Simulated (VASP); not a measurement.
The system is Co.

```
Co
1.0
     2.47200    0.00000    0.00000
    -1.23600    2.14081    0.00000
     0.00000    0.00000    4.02114
Co
2
Direct
  0.33333 0.66667 0.25000
  0.66667 0.33333 0.75000
```

- Program: VASP 6.6.1
- Task: relaxation of cell and atoms
- Functional: PBE
- Potentials or basis: VASP PAW PBE potentials, release 64 (Co)
- Cutoff: 600 eV
- k mesh: 18 × 18 × 10
- Occupations: methfessel-paxton, width 0.1 eV
- Spin: no spin polarisation

At the start: pressure -7.9 GPa; volume 10.64 Å³/atom.

Where does the relaxation end?

Over 10 steps the energy falls by 9.7 meV/atom and the volume is 10.28 Å³/atom (-3.4 %); space group P6_3/mmc (No. 194, to 0.1 Å) before and after.

The path:
| step | energy change (eV) | largest force (eV/Å) | pressure (GPa) | volume (Å³) |
| --- | --- | --- | --- | --- |
| 1 | 0.0000 | 0.0000 | -7.93 | 21.28 |
| 2 | 0.0119 | 0.0000 | 12.09 | 19.70 |
| 3 | -0.0191 | 0.0000 | 0.06 | 20.56 |
| 4 | -0.0191 | 0.0000 | 0.24 | 20.55 |
| 5 | -0.0194 | 0.0000 | 0.08 | 20.56 |
| 6 | -0.0194 | 0.0000 | 0.14 | 20.56 |
| 7 | -0.0194 | 0.0000 | 0.11 | 20.56 |
| 8 | -0.0194 | 0.0000 | 0.15 | 20.56 |
| 9 | -0.0194 | 0.0000 | -0.19 | 20.58 |
| 10 | -0.0194 | 0.0000 | 0.03 | 20.57 |

Final structure:
```
Co
1.0
     2.45150    0.00000    0.00000
    -1.22575    2.12306    0.00000
     0.00000    0.00000    3.95132
Co
2
Direct
  0.33333 0.66667 0.25000
  0.66667 0.33333 0.75000
```

Caveat: the run has no spin polarisation.

The PBE cell relaxation behind this (2 atoms in its input) took 5.4 min (wall time) on one MPI rank of virtual AMD Turin. Command: `mpirun -np 1 vasp_std > vasp.out`. The host was shared, so the time is rough.
